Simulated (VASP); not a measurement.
# B6N (Fmmm) in VASP: relaxation of cell and atoms with PBE

Aim: the relaxation of cell and atoms of B6N with PBE.

All numbers are computed with VASP 6.6.1; they aren't measurements. Logs are shortened: lines on timing, memory, paths and dates and some standing lists are left out, and cuts for length are marked.

## 1. The cell of the first run

The structure is orthorhombic, space group Fmmm (No. 69). The conventional cell has a = 5.838 Å, b = 6.574 Å, c = 6.950 Å, α = 90.00°, β = 90.00°, γ = 90.00°. Within 2.8 Å of B (site symmetry 2/m) lie 4 B at 2.11 Å and 2 N at 2.27 Å. B (site symmetry m) has 1 N at 1.20 Å and 1 B at 1.22 Å within 1.6 Å. N (site symmetry mmm) has 4 B at 1.20 Å within 1.6 Å.

The cell was generated, and may not be a known phase.

## 2. Relaxation of cell and atoms, PBE

The input, INCAR:

```
SYSTEM = B6N
PREC = Accurate
ENCUT = 600
EDIFF = 1E-7
ISMEAR = 0
SIGMA = 0.2
LREAL = .FALSE.
LASPH = .TRUE.
NELM = 120
ALGO = Normal
ISIF = 3
LWAVE = .FALSE.
LCHARG = .FALSE.
GGA = PE
IBRION = 2
NSW = 36
EDIFFG = -0.08
GGA_COMPAT = .FALSE.
NELMIN = 4
```

The input, KPOINTS:

```
regular mesh
0
G
  4 4 4
  0 0 0
```

The input, POSCAR:

```
B6N
1.0
    0.0000000000      3.2869588100      3.4748985600
    2.9188305100      0.0000000000      3.4748985600
    2.9188305100      3.2869588100      0.0000000000
B N
6 1
Direct
    0.0000000000      0.5000000000      0.0000000000
    0.5000000000      0.0000000000      0.5000000000
    0.5692628800      0.2555614100      0.7444385900
    0.7444385900      0.4307371200      0.5692628800
    0.2555614100      0.5692628800      0.4307371200
    0.4307371200      0.7444385900      0.2555614100
    0.5000000000      0.5000000000      0.5000000000
```

Potentials or basis: VASP PAW PBE potentials, release 64 (B, N).

Launch:

```
$ cat potpaw_PBE.64/B/POTCAR potpaw_PBE.64/N/POTCAR > POTCAR
$ mpirun -np 1 vasp_std > vasp.out
```

OUTCAR:

```text
SYSTEM = B6N
   PREC = Accurate
   ENCUT = 600
   EDIFF = 1E-7
   ISMEAR = 0
   LREAL = .FALSE.
   LASPH = .TRUE.
   NELM = 120
   ISIF = 3
   GGA = PE
   IBRION = 2
   NSW = 36
   EDIFFG = -0.08
   NELMIN = 4

 ion  position               nearest neighbor table
   1  0.000  0.500  0.000-   3 2.11   4 2.11   5 2.11   6 2.11
   2  0.500  0.000  0.500-   5 2.11   3 2.11   6 2.11   4 2.11
   3  0.569  0.256  0.744-   7 1.20   4 1.22   5 2.06   2 2.11   1 2.11
   4  0.744  0.431  0.569-   7 1.20   3 1.22   6 2.06   2 2.11   1 2.11
   5  0.256  0.569  0.431-   7 1.20   6 1.22   3 2.06   1 2.11   2 2.11
   6  0.431  0.744  0.256-   7 1.20   5 1.22   4 2.06   2 2.11   1 2.11
   7  0.500  0.500  0.500-   3 1.20   4 1.20   5 1.20   6 1.20

  LATTYP: Found a face centered orthorhombic cell.
 ALAT       =     5.8376610200
 B/A-ratio  =     1.1261218487
 C/A-ratio  =     1.1905105651

  Lattice vectors:

 A1 = (   0.0000000000,   3.2869588100,   3.4748985600)
 A2 = (   2.9188305100,   0.0000000000,   3.4748985600)
 A3 = (   2.9188305100,   3.2869588100,   0.0000000000)

Analysis of symmetry for initial positions (statically):
=====================================================================
 Subroutine PRICEL returns:
 Original cell was already a primitive cell.

 Routine SETGRP: Setting up the symmetry group for a
 face centered orthorhombic supercell.

 Subroutine GETGRP returns: Found  8 space group operations
 (whereof  8 operations were pure point group operations)
 out of a pool of  8 trial point group operations.

The static configuration has the point symmetry D_2h.

Analysis of symmetry for dynamics (positions and initial velocities):
=====================================================================
 Subroutine PRICEL returns:
 Original cell was already a primitive cell.

 Routine SETGRP: Setting up the symmetry group for a
 face centered orthorhombic supercell.

 Subroutine GETGRP returns: Found  8 space group operations
 (whereof  8 operations were pure point group operations)
 out of a pool of  8 trial point group operations.

The dynamic configuration has the point symmetry D_2h.

 Subroutine INISYM returns: Found  8 space group operations
 (whereof  8 operations are pure point group operations),
 and found     1 'primitive' translations

----------------------------------------------------------------------------------------

                                     Primitive cell

  volume of cell :      66.6769

  direct lattice vectors                    reciprocal lattice vectors
     0.000000000  3.286958810  3.474898560    -0.171301485  0.152116296  0.143889092
     2.918830510  0.000000000  3.474898560     0.171301485 -0.152116296  0.143889092
     2.918830510  3.286958810  0.000000000     0.171301485  0.152116296 -0.143889092

  length of vectors
     4.783201671  4.538115418  4.395869626     0.270532137  0.270532137  0.270532137

  position of ions in fractional coordinates (direct lattice)
     1.000000000  0.500000000  0.000000000
     0.500000000  1.000000000  0.500000000
     0.569262880  0.255561410  0.744438590
     0.744438590  0.430737120  0.569262880
     0.255561410  0.569262880  0.430737120
     0.430737120  0.744438590  0.255561410
     0.500000000  0.500000000  0.500000000

  ion indices of the primitive-cell ions
   primitive index   ion index
                 1           1
                 2           2
                 3           3
                 4           4
                 5           5
                 6           6
                 7           7

----------------------------------------------------------------------------------------

 KPOINTS: regular mesh

Automatic generation of k-mesh.
 Grid dimensions read from file:
 generate k-points for:    4    4    4

 Generating k-lattice:

  Cartesian coordinates                     Fractional coordinates (reciprocal lattice)
    -0.042825371  0.038029074  0.035972273     0.250000000 -0.000000000  0.000000000
     0.042825371 -0.038029074  0.035972273    -0.000000000  0.250000000  0.000000000
     0.042825371  0.038029074 -0.035972273     0.000000000  0.000000000  0.250000000

  Length of vectors
     0.067633034  0.067633034  0.067633034

  Shift w.r.t. Gamma in fractional coordinates (k-lattice)
     0.000000000  0.000000000  0.000000000

 Subroutine IBZKPT returns following result:
 ===========================================

 Found     18 irreducible k-points:

 Following reciprocal coordinates:
            Coordinates               Weight
  0.000000  0.000000  0.000000      1.000000
  0.250000  0.000000 -0.000000      8.000000
  0.500000  0.000000 -0.000000      4.000000
  0.250000  0.250000  0.000000      2.000000
  0.500000  0.250000  0.000000      8.000000
 -0.250000  0.250000 -0.000000      4.000000
[... 10 lines left out ...]
 -0.250000  0.250000  0.500000      2.000000
  0.000000  0.500000  0.500000      1.000000
   k-points           NKPTS =     18   k-points in BZ     NKDIM =     18   number of bands    NBANDS=     15
   number of dos      NEDOS =    301   number of ions     NIONS =      7
   total plane-waves  NPLWV =  51840
   dimension x,y,z NGX =    40 NGY =   36 NGZ =   36
   dimension x,y,z NGXF=    80 NGYF=   72 NGZF=   72
   ions per type =               6   1
   NGX,Y,Z   is equivalent  to a cutoff of  13.90, 13.19, 13.61 a.u.
   NGXF,Y,Z  is equivalent  to a cutoff of  27.80, 26.38, 27.23 a.u.
 SYSTEM =  B6N
   PREC   = accura    normal or accurate (medium, high low for compatibility)
   ISTART =      0    job   : 0-new  1-cont  2-samecut
   ICHARG =      2    charge: 1-file 2-atom 10-const
   ISPIN  =      1    spin polarized calculation?
   LNONCOLLINEAR =      F non collinear calculations
   LSORBIT =      F    spin-orbit coupling
   LASPH  =      T    aspherical Exc in radial PAW
   ENCUT  =  600.0 eV  44.10 Ry    6.64 a.u.   9.55  9.06  8.78*2*pi/ulx,y,z
   NELM   =    120;   NELMIN=  4; NELMDL= -5     # of ELM steps
   EDIFF  = 0.1E-06   stopping-criterion for ELM
   LREAL  =      F    real-space projection
   EDIFFG = -.8E-01   stopping-criterion for IOM
   NSW    =     36    number of steps for IOM
   IBRION =      2    ionic relax: 0-MD 1-quasi-New 2-CG
   NFREE  =      1    steps in history (QN), initial steepest desc. (CG)
   ISIF   =      3    stress and relaxation
   ISYM   =      2    0-nonsym 1-usesym 2-fastsym
   POTIM  = 0.5000    time-step for ionic-motion
   TEBEG  =    0.0;   TEEND  =   0.0 temperature during run
   PSTRESS=    0.0 pullay stress
   NELECT =      23.0000    total number of electrons
   NUPDOWN=      -1.0000    fix difference up-down
   EMIN   =  10.00;   EMAX   =-10.00  energy-range for DOS
   EFERMI =   0.00;   METHOD = LEGACY
   ISMEAR =     0;   SIGMA  =   0.20  broadening in eV -4-tet -1-fermi 0-gaus
   EFERMI_NEDOS =   21; number of points for ismear=-14 and -15
   IALGO  =     38    algorithm
   IMIX   =      4    mixing-type and parameters
     AMIX     =   0.40;   BMIX     =  1.00
     AMIX_MAG =   1.60;   BMIX_MAG =  1.00
  volume/ion in A,a.u.               =       9.53        64.28
  Fermi-wavevector in a.u.,A,eV,Ry     =   1.148133  2.169658 17.935340  1.318210
  Thomas-Fermi vector in A             =   2.284810
   LORBIT       =      0    0 simple, 1 ext, 2 COOP (PROOUT), +10 PAW based schemes
   GGA     = PE    functional components
   LHFCALC =     F    Hartree Fock is set to
   AEXX    =    0.0000 exact exchange contribution
   IVDW    =     0    specifies the selected vdW correction
   LEPSILON=     F    determine dielectric tensor
   LRPA    =     F    only Hartree local field effects (RPA)
 conjugate gradient relaxation of ions
 non-spin polarized calculation
 Gauss-broadening in eV      SIGMA  =   0.20
  energy-cutoff  :      600.00
  volume of cell :       66.68
 maximum number of plane-waves:      2262
 NGX is ok and might be reduce to    40

--------------------------------------- Ionic step        1  -------------------------------------------

 number of electron      23.0000000 magnetization

 Free energy of the ion-electron system (eV)
  ---------------------------------------------------
  ext. energy  EPLUGINS =         0.00000000
  ---------------------------------------------------
  free energy    TOTEN  =       -21.19938718 eV

  energy without entropy =      -21.15306039  energy(sigma->0) =      -21.17622379

------------------------ aborting loop because EDIFF is reached ----------------------------------------

  FORCE on cell =-STRESS in cart. coord.  units (eV):
  Direction    XX          YY          ZZ          XY          YZ          ZX
  --------------------------------------------------------------------------------------
  -------------------------------------------------------------------------------------
  Total       -4.6228925     50.2316625     65.1724681      0.0000000      0.0000000      0.0000000
  in kB     -111.0833860   1207.0155601   1566.0278631      0.0000000      0.0000000      0.0000000
  external PRESSURE =     887.3200124 kB  Pullay stress =       0.0000000 kB
[... 754 lines left out ...]
 k-point    18 :       0.0000    0.5000    0.5000
  band No.  band energies     occupation
      1     -20.2903      2.00000
      2     -11.7310      2.00000
      3     -11.2313      2.00000
      4      -6.4916      2.00000
      5      -6.1238      2.00000
      6      -4.4100      2.00000
      7      -3.4353      2.00000
      8      -2.4565      2.00000
      9      -1.2887      2.00000
     10      -1.0498      2.00000
     11      -0.4448      2.00000
     12       0.0462      2.00000
     13       2.0724      0.00000
     14       2.1744      0.00000
     15       3.1706      0.00000

[... ionic steps 4 to 29 ...]

--------------------------------------- Ionic step       30  -------------------------------------------

 number of electron      22.9999999 magnetization

------------------------ aborting loop because EDIFF is reached ----------------------------------------

  FORCE on cell =-STRESS in cart. coord.  units (eV):
  Direction    XX          YY          ZZ          XY          YZ          ZX
  --------------------------------------------------------------------------------------
  -------------------------------------------------------------------------------------
  Total        0.2394315     -0.6880517     -0.1322193      0.0000000      0.0000000      0.0000000
  in kB        7.6228133    -21.9055969     -4.2094858      0.0000000      0.0000000      0.0000000
  external PRESSURE =      -6.1640898 kB  Pullay stress =       0.0000000 kB
[... 67 lines left out ...]
  energy  without entropy=      -44.0801068243  energy(sigma->0) =      -44.09545811

--------------------------------------- Ionic step       32  -------------------------------------------

 number of electron      22.9999999 magnetization

 Free energy of the ion-electron system (eV)
  ---------------------------------------------------
  ext. energy  EPLUGINS =         0.00000000
  ---------------------------------------------------
  free energy    TOTEN  =       -44.11229750 eV

  energy without entropy =      -44.08089259  energy(sigma->0) =      -44.09659505

 E-fermi :   6.3927     XC(G=0): -11.8545

 val. band max:        6.3553686419   @ k =  -0.2500   0.0000   0.2500
 cond. band min:       6.4791114870   @ k =   0.5000   0.0000  -0.0000
 fundamental gap:      0.1237428450
 Fermi energy:         6.3926735353

 k-point     1 :       0.0000    0.0000    0.0000
  band No.  band energies     occupation
      1     -12.6036      2.00000
      2      -7.0205      2.00000
      3      -5.9559      2.00000
      4      -1.3221      2.00000
      5       0.6590      2.00000
      6       1.3458      2.00000
      7       1.4223      2.00000
      8       3.0657      2.00000
      9       3.3077      2.00000
     10       5.6075      2.00000
     11       5.6560      2.00000
     12       5.7849      1.99998
[... 341 lines left out ...]
  FREE ENERGIE OF THE ION-ELECTRON SYSTEM (eV)
  ---------------------------------------------------
  free  energy   TOTEN  =       -44.1122975043 eV

  energy  without entropy=      -44.0808925934  energy(sigma->0) =      -44.09659505

 reached required accuracy - stopping structural energy minimisation
```

Run time: 14 min. Hardware: 1 thread of Intel Xeon (Emerald Rapids), shared host; peak memory 0.23 GiB.

What came out:

* Free energy: -44.1123 eV
* Relaxed volume: 7.15 Å³/atom
* Relaxed cell: a = 6.022 Å, b = 5.359 Å, c = 3.513 Å, α = 82.69°, β = 61.96°, γ = 35.35°
* Space group after relaxing (to 0.1 Å): Fmmm (No. 69)
* Pressure after relaxing: 0.1 GPa
* Largest force after relaxing: 0.029 eV/Å
* Band gap on the k mesh: zero (an odd number of electrons rules out a gap without spin polarisation)

Forces in eV/Å, atoms in the order of the input:
```
B    0.000  0.000  0.000
B    0.000  0.000  0.000
B    0.000 -0.027 -0.010
B    0.000 -0.027  0.010
B    0.000  0.027 -0.010
B    0.000  0.027  0.010
N    0.000  0.000  0.000
```

Final structure:
```
B N
1.0
     0.00000    3.15398    5.13054
     1.54752    0.00000    5.13054
     1.54752    3.15398    0.00000
B N
6 1
Direct
  0.00000 0.50000 0.00000
  0.50000 0.00000 0.50000
  0.21745 0.55916 0.44084
  0.44084 0.78255 0.21745
  0.55916 0.21745 0.78255
  0.78255 0.44084 0.55916
  0.50000 0.50000 0.50000
```

Caveat: the k points lie up to 0.59 Å⁻¹ apart in the final cell, too coarse for converged energies and pressures of a metal; the volume moved by over 15 % at a fixed basis, so the end points are rough; an odd number of electrons without spin polarisation forces a metal; a magnetic or distorted state may lie lower.

The gap in the log of VASP goes by the Fermi energy; the results here count the filled bands.